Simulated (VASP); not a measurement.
Input of a VASP 6.6.1 run:

File INCAR:

```
SYSTEM = CaInH3
PREC     = Accurate       ! precision mode
ENCUT    = 520            ! plane-wave cutoff, eV
EDIFF    = 1E-6           ! SCF threshold, eV
ISMEAR   = 0              ! smearing method
SIGMA    = 0.1            ! smearing width, eV
LREAL    = .False.        ! projectors in reciprocal space
LASPH    = .True.         ! aspherical terms in the spheres
NELM     = 60             ! most SCF steps
ALGO     = Normal         ! electronic algorithm
ISIF     = 2              ! what is computed and relaxed
LWAVE    = .False.        ! write WAVECAR
LCHARG   = .False.        ! write CHGCAR
GGA      = PE             ! functional
NBANDS   = 37             ! bands
```

The input KPOINTS:

```
regular mesh
0
Gamma
  3 3 4
  0 0 0
```

The input POSCAR:

```
CaInH3
1.0
    6.5894308200      0.0000000000      0.0000000000
   -3.2947154100      5.7066144800      0.0000000000
    0.0000000000      0.0000000000      5.5351218900
Ca In H
2 2 6
Direct
    0.3333333300      0.6666666700      0.7500000000
    0.6666666700      0.3333333300      0.2500000000
    0.0000000000      0.0000000000      0.0000000000
    0.0000000000      0.0000000000      0.5000000000
    0.8333333300      0.6666666700      0.7500000000
    0.3333333300      0.1666666700      0.7500000000
    0.8333333300      0.1666666700      0.7500000000
    0.1666666700      0.3333333300      0.2500000000
    0.6666666700      0.8333333300      0.2500000000
    0.1666666700      0.8333333300      0.2500000000
```

Potentials or basis: VASP PAW PBE potentials, release 64 (Ca_sv, In_d, H).

Launch:

```sh
$ cat potpaw_PBE.64/Ca_sv/POTCAR potpaw_PBE.64/In_d/POTCAR potpaw_PBE.64/H/POTCAR > POTCAR
$ mpirun -np 1 vasp_std > vasp.out
```

(1) What does it give for the pressure?

(2) What does it give for the largest force?

Answers

(1) -3.4 GPa.

(2) 0.023 eV/Å.

Caveat: the k points lie up to 0.37 Å⁻¹ apart.

Timing: the PBE single point behind this (10 atoms in its input) took 78 s (wall time) on one MPI rank of Intel Xeon Platinum 8259CL (Skylake/Cascade Lake). The host was shared with other jobs.
